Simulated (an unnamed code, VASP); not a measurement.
# One calculation of LaTaO, two programs

```
CELL_PARAMETERS angstrom
4.42569 0.00000 0.00000
0.00000 4.42569 0.00000
0.00000 0.00000 8.62422
ATOMIC_POSITIONS crystal
La 0.00000 0.50000 0.00000
La 0.50000 0.00000 0.00000
Ta 0.00000 0.00000 0.62896
Ta 0.00000 0.00000 0.37104
O 0.00000 0.00000 0.14407
O 0.00000 0.00000 0.85593
```

Alike in both runs: functional PBE; k mesh 4 × 4 × 4; occupations gaussian, width 0.1 eV; no spin polarisation.

The unnamed code relaxed the structure, and its values are those at the end. VASP's run is a single point on that final structure, the one shown.

|  | VASP | unnamed code |
| --- | --- | --- |
| version | VASP 6.6.1 | unnamed code |
| potentials or method | VASP PAW PBE potentials, release 64 (La, Ta_pv, O) | scalar-relativistic, plane waves, PAW |
| plane-wave cutoff (eV) | 520 | 420 |
| valence electrons in the cell | 56 | 60 |

|  | VASP | unnamed code | unnamed code less VASP |
| --- | --- | --- | --- |
| gap on the k mesh at the Fermi level (eV) | none | none | - |
| pressure (GPa) | 0.1 | 0.0 | -0.13 |
| rms of the force components (eV/Å) | 0.040 | 0.001 | -0.0393 |

A gap of «none» marks a metal or a gap that the smearing closes. The functional is the same, so the differences come from potentials, cutoffs and numerics. VASP's potentials hold 56 valence electrons a cell and the unnamed code's 60, so a difference there can come from the potentials and not from the codes.

Neither program's run includes spin-orbit coupling.

Time and hardware:

- unnamed code: 78 s of wall time on 1 thread of an Arm Neoverse V2, started by `dft run input.yaml --threads 1 --pin off --max-ram 2560MiB --backend cpu --events-out ev --progress --plain --runs-dir out`.

Each run was timed once on a host shared with other jobs, which can slow it. The unnamed code's time covers its whole relaxation, of 12 steps. The unnamed code was a development build.
